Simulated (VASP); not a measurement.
# GaP (F-43m) in VASP: vibrations by perturbation theory with PBE

Aim: the vibrations by perturbation theory of GaP with PBE.

All numbers are computed with VASP 6.6.1; they aren't measurements. Logs are shortened: lines on timing, memory, paths and dates and some standing lists are left out, and cuts for length are marked.

### Step 1. The cell of the first run

Symmetry: F-43m, No. 216, cubic system. Conventional cell: a = 5.451 Å, b = 5.451 Å, c = 5.451 Å, α = 90.00°, β = 90.00°, γ = 90.00°. Ga (site symmetry -43m) has 4 P at 2.36 Å within 3.1 Å. P (site symmetry -43m) has 4 Ga at 2.36 Å within 3.1 Å.

### Step 2. Vibrations by perturbation theory, PBE

Input file INCAR:

```
PREC = Accurate
ENCUT = 500
EDIFF = 1E-8
ISMEAR = 0
SIGMA = 0.01
LREAL = F
LASPH = T
NELM = 120
ALGO = Normal
ISIF = 2
LWAVE = F
LCHARG = T
GGA = PE
NBANDS = 16
IBRION = 8
NSW = 1
LEPSILON = T
GGA_COMPAT = F
```

Input file KPOINTS:

```
regular mesh
0
Gamma
  8 8 8
```

Input file POSCAR:

```
GaP
1.0
    0.0000000000      2.7252500000      2.7252500000
    2.7252500000      0.0000000000      2.7252500000
    2.7252500000      2.7252500000      0.0000000000
Ga P
1 1
Direct
    0.0000000000      0.0000000000      0.0000000000
    0.2500000000      0.2500000000      0.2500000000
```

Potentials or basis: VASP PAW PBE potentials, release 64 (Ga_d, P).

Command:

```sh
$ cat potpaw_PBE.64/Ga_d/POTCAR potpaw_PBE.64/P/POTCAR > POTCAR
$ mpirun -np 1 vasp_std > vasp.out
```

OUTCAR:

```text
PREC = Accurate
   ENCUT = 500
   EDIFF = 1E-8
   ISMEAR = 0
   LREAL = F
   LASPH = T
   NELM = 120
   ISIF = 2
   GGA = PE
   IBRION = 8
   NSW = 1
   LEPSILON = T

 ion  position               nearest neighbor table
   1  0.000  0.000  0.000-   2 2.36   2 2.36   2 2.36   2 2.36
   2  0.250  0.250  0.250-   1 2.36   1 2.36   1 2.36   1 2.36

  LATTYP: Found a face centered cubic cell.
 ALAT       =     5.4505000000

  Lattice vectors:

 A1 = (   0.0000000000,   2.7252500000,   2.7252500000)
 A2 = (   2.7252500000,   0.0000000000,   2.7252500000)
 A3 = (   2.7252500000,   2.7252500000,   0.0000000000)

Analysis of symmetry for initial positions (statically):
=====================================================================
 Subroutine PRICEL returns:
 Original cell was already a primitive cell.

 Routine SETGRP: Setting up the symmetry group for a
 face centered cubic supercell.

 Subroutine GETGRP returns: Found 24 space group operations
 (whereof 24 operations were pure point group operations)
 out of a pool of 48 trial point group operations.

The static configuration has the point symmetry T_d .

Analysis of symmetry for dynamics (positions and initial velocities):
=====================================================================
 Subroutine PRICEL returns:
 Original cell was already a primitive cell.

 Routine SETGRP: Setting up the symmetry group for a
 face centered cubic supercell.

 Subroutine GETGRP returns: Found 24 space group operations
 (whereof 24 operations were pure point group operations)
 out of a pool of 48 trial point group operations.

The dynamic configuration has the point symmetry T_d .

 Subroutine INISYM returns: Found 24 space group operations
 (whereof 24 operations are pure point group operations),
 and found     1 'primitive' translations

----------------------------------------------------------------------------------------

                                     Primitive cell

  volume of cell :      40.4808

  direct lattice vectors                    reciprocal lattice vectors
     0.000000000  2.725250000  2.725250000    -0.183469406  0.183469406  0.183469406
     2.725250000  0.000000000  2.725250000     0.183469406 -0.183469406  0.183469406
     2.725250000  2.725250000  0.000000000     0.183469406  0.183469406 -0.183469406

  length of vectors
     3.854085511  3.854085511  3.854085511     0.317778334  0.317778334  0.317778334

  position of ions in fractional coordinates (direct lattice)
     0.000000000  0.000000000  0.000000000
     0.250000000  0.250000000  0.250000000

  ion indices of the primitive-cell ions
   primitive index   ion index
                 1           1
                 2           2

----------------------------------------------------------------------------------------

 KPOINTS: regular mesh

Automatic generation of k-mesh.
 Grid dimensions read from file:
 generate k-points for:    8    8    8

 Generating k-lattice:

  Cartesian coordinates                     Fractional coordinates (reciprocal lattice)
    -0.022933676  0.022933676  0.022933676     0.125000000  0.000000000  0.000000000
     0.022933676 -0.022933676  0.022933676     0.000000000  0.125000000  0.000000000
     0.022933676  0.022933676 -0.022933676     0.000000000  0.000000000  0.125000000

  Length of vectors
     0.039722292  0.039722292  0.039722292

  Shift w.r.t. Gamma in fractional coordinates (k-lattice)
     0.000000000  0.000000000  0.000000000

 Subroutine IBZKPT returns following result:
 ===========================================

 Found     29 irreducible k-points:

 Following reciprocal coordinates:
[... 560 lines left out ...]
 -----------------------------------------------------------------------------
  energy-cutoff  :      500.00
  volume of cell :       40.48
      direct lattice vectors                 reciprocal lattice vectors
     0.000000000  2.725250000  2.725250000    -0.183469406  0.183469406  0.183469406
     2.725250000  0.000000000  2.725250000     0.183469406 -0.183469406  0.183469406
     2.725250000  2.725250000  0.000000000     0.183469406  0.183469406 -0.183469406

 POSITION                                       TOTAL-FORCE (eV/Angst)
 -----------------------------------------------------------------------------------
      0.00000      0.00000      0.00000        -0.000000     -0.000000     -0.000000
      1.36262      1.36262      1.36262         0.000000      0.000000      0.000000
 -----------------------------------------------------------------------------------
    total drift:                                0.000001      0.000001      0.000001

  FREE ENERGIE OF THE ION-ELECTRON SYSTEM (eV)
  ---------------------------------------------------
  free  energy   TOTEN  =        -9.1160123762 eV

  energy  without entropy=       -9.1160123762  energy(sigma->0) =       -9.11601238

 HEAD OF MICROSCOPIC STATIC DIELECTRIC TENSOR (INDEPENDENT PARTICLE, excluding Hartree and local field effects)
 ------------------------------------------------------
          11.705722    -0.000000    -0.000000
           0.000000    11.705722     0.000000
           0.000000    -0.000000    11.705722
 ------------------------------------------------------

 Free energy of the ion-electron system (eV)
  ---------------------------------------------------
  ---------------------------------------------------
  free energy    TOTEN  =        -1.22894992 eV

  energy without entropy =       -1.22894992

------------------------ aborting loop because EDIFF is reached ----------------------------------------

--------------------------------------- Ionic step        2  -------------------------------------------

------------------------ aborting loop because EDIFF is reached ----------------------------------------

--------------------------------------- Ionic step        3  -------------------------------------------

------------------------ aborting loop because EDIFF is reached ----------------------------------------

 PIEZOELECTRIC TENSOR FIELD DIRECTION 3  (e Angst)
 -----------------------------------------------------------------------------
    -0.00028 -2.04435  0.00000           (  0.00000 -0.03471  0.00000)
    -2.04435 -0.00028  0.00000           ( -0.03471  0.00000  0.00000)
     0.00000  0.00000 -0.00128           (  0.00000  0.00000 -0.00000)

 PIEZOELECTRIC TENSOR FIELD DIRECTION 3  (C/m^2)
 -----------------------------------------------------------------------------
    -0.00011 -0.80913  0.00000
    -0.80913 -0.00011  0.00000
     0.00000  0.00000 -0.00051

--------------------------------------- Ionic step        4  -------------------------------------------

------------------------ aborting loop because EDIFF is reached ----------------------------------------

[... ionic steps 5 to 6 ...]

--------------------------------------- Ionic step        7  -------------------------------------------

 Free energy of the ion-electron system (eV)
  ---------------------------------------------------
  ---------------------------------------------------
  free energy    TOTEN  =        -0.04788253 eV

  energy without entropy =       -0.04788253

------------------------ aborting loop because EDIFF is reached ----------------------------------------

 INTERNAL STRAIN TENSOR  FOR ION    2  DIRECTION 1   (eV/Angst):
 -----------------------------------------------------------------------------
     0.01183  0.00000  0.00000
     0.00000 -0.00422 -7.45788
     0.00000 -7.45788 -0.00422

 MACROSCOPIC STATIC DIELECTRIC TENSOR (including local field effects in DFT)
 ------------------------------------------------------
          11.179023     0.000000     0.000000
           0.000000    11.179023     0.000000
           0.000000     0.000000    11.179023
 ------------------------------------------------------

 PIEZOELECTRIC TENSOR (including local field effects)  for field in x, y, z        (e  Angst)
          XX          YY          ZZ          XY          YZ          ZX
  --------------------------------------------------------------------------------
  x    -0.00000     0.00000     0.00000     0.00000    -2.05219    -0.00000
  y     0.00000     0.00000     0.00000     0.00000     0.00000    -2.05219
  z     0.00000     0.00000     0.00000    -2.05219     0.00000     0.00000

 PIEZOELECTRIC TENSOR (including local field effects)  for field in x, y, z        (C/m^2)
          XX          YY          ZZ          XY          YZ          ZX
  --------------------------------------------------------------------------------
  x    -0.00000     0.00000     0.00000     0.00000    -0.81223    -0.00000
  y     0.00000     0.00000     0.00000     0.00000     0.00000    -0.81223
  z     0.00000     0.00000     0.00000    -0.81223     0.00000     0.00000

 BORN EFFECTIVE CHARGES (including local field effects) (in |e|, cummulative output)
 ---------------------------------------------------------------------------------
 ion    1
    1     2.21977    -0.00000     0.00000
    2     0.00000     2.21977    -0.00000
    3     0.00000     0.00000     2.21977
 ion    2
    1    -2.21977     0.00000    -0.00000
    2    -0.00000    -2.21977     0.00000
    3     0.00000    -0.00000    -2.21977

 INTERNAL STRAIN TENSOR FOR ION    2 for displacements in x,y,z  (eV/Angst):
          X           Y           Z          XY          YZ          ZX
  --------------------------------------------------------------------------------
  x    -0.00000     0.00000     0.00000     0.00000    -7.45788     0.00000
  y    -0.00000    -0.00000    -0.00000     0.00000     0.00000    -7.45788
  z     0.00000     0.00000    -0.00000    -7.45788     0.00000     0.00000

 SECOND DERIVATIVES (NOT SYMMETRIZED)
 ------------------------------------
               1X          1Y          1Z          2X          2Y          2Z
  1X   -10.058208    0.000000    0.000000   10.058208    0.000000    0.000000
  1Y     0.000000  -10.058208    0.000000    0.000000   10.058208    0.000000
  1Z     0.000000    0.000000  -10.058208    0.000000    0.000000   10.058208
  2X    10.021975    0.000000    0.000000  -10.021975    0.000000    0.000000
  2Y     0.000000   10.021975    0.000000    0.000000  -10.021975    0.000000
  2Z     0.000000    0.000000   10.021975    0.000000    0.000000  -10.021975

 Eigenvectors and eigenvalues of the dynamical matrix
 ----------------------------------------------------

   1 f  =   10.692776 THz    67.184695 2PiTHz  356.672623 cm-1    44.221749 meV
             X         Y         Z           dx          dy          dz
      0.000000  0.000000  0.000000    -0.555307    0.000000   -0.000000
      1.362625  1.362625  1.362625     0.831646    0.000000   -0.000000
[... 21 lines left out ...]
   6 f/i=    0.008910 THz     0.055986 2PiTHz    0.297218 cm-1     0.036850 meV
             X         Y         Z           dx          dy          dz
      0.000000  0.000000  0.000000     0.000000    0.245064    0.794719
      1.362625  1.362625  1.362625     0.000000    0.163634    0.530650

--------------------------------------------------------------------------------------------------------

 MACROSCOPIC STATIC DIELECTRIC TENSOR IONIC CONTRIBUTION
 ------------------------------------------------------
           2.193786    -0.000000     0.000000
          -0.000000     2.193786    -0.000000
           0.000000    -0.000000     2.193786
 ------------------------------------------------------

 ELASTIC MODULI CONTR FROM IONIC RELAXATION (kBar)
 Direction    XX          YY          ZZ          XY          YZ          ZX
 --------------------------------------------------------------------------------
 XX          -0.0000     -0.0000     -0.0000     -0.0000     -0.0000     -0.0000
 YY          -0.0000     -0.0000     -0.0000     -0.0000     -0.0000     -0.0000
 ZZ          -0.0000     -0.0000     -0.0000     -0.0000     -0.0000     -0.0000
 XY          -0.0000     -0.0000     -0.0000   -217.0060      0.0000      0.0000
 YZ          -0.0000     -0.0000     -0.0000      0.0000   -217.0060      0.0000
 ZX          -0.0000     -0.0000     -0.0000      0.0000      0.0000   -217.0060
 --------------------------------------------------------------------------------

 PIEZOELECTRIC TENSOR IONIC CONTR  for field in x, y, z        (C/m^2)
          XX          YY          ZZ          XY          YZ          ZX
  --------------------------------------------------------------------------------
  x     0.00000     0.00000     0.00000     0.00000     0.64924    -0.00000
  y     0.00000     0.00000     0.00000    -0.00000     0.00000     0.64924
  z     0.00000     0.00000     0.00000     0.64924     0.00000     0.00000
```

It took 8.6 min on 1 thread of Intel Xeon (Emerald Rapids), shared host; peak memory 0.28 GiB.

What came out:

```yaml
Electronic_dielectric_tensor_diagonal: 11.18
Born_charges_mean_of_the_diagonal: Ga +2.22; P -2.22 e
Highest_phonon_frequency_at_Γ_LO-TO_splitting_left_out: 357 cm⁻¹
```

Phonon frequencies in cm⁻¹ (negative: imaginary):
| q point | frequencies |
| --- | --- |
| (0.000, 0.000, 0.000) | 0 0 0 357 357 357 |

Electronic dielectric tensor:
```
11.18  0.00  0.00
 0.00 11.18  0.00
 0.00  0.00 11.18
```

Born effective charge tensors (e):
atom 1, Ga
```
2.22 0.00 0.00
0.00 2.22 0.00
0.00 0.00 2.22
```
atom 2, P
```
-2.22  0.00  0.00
 0.00 -2.22  0.00
 0.00  0.00 -2.22
```

Caveat: the cell stands under pressure or tension, which shifts response properties.
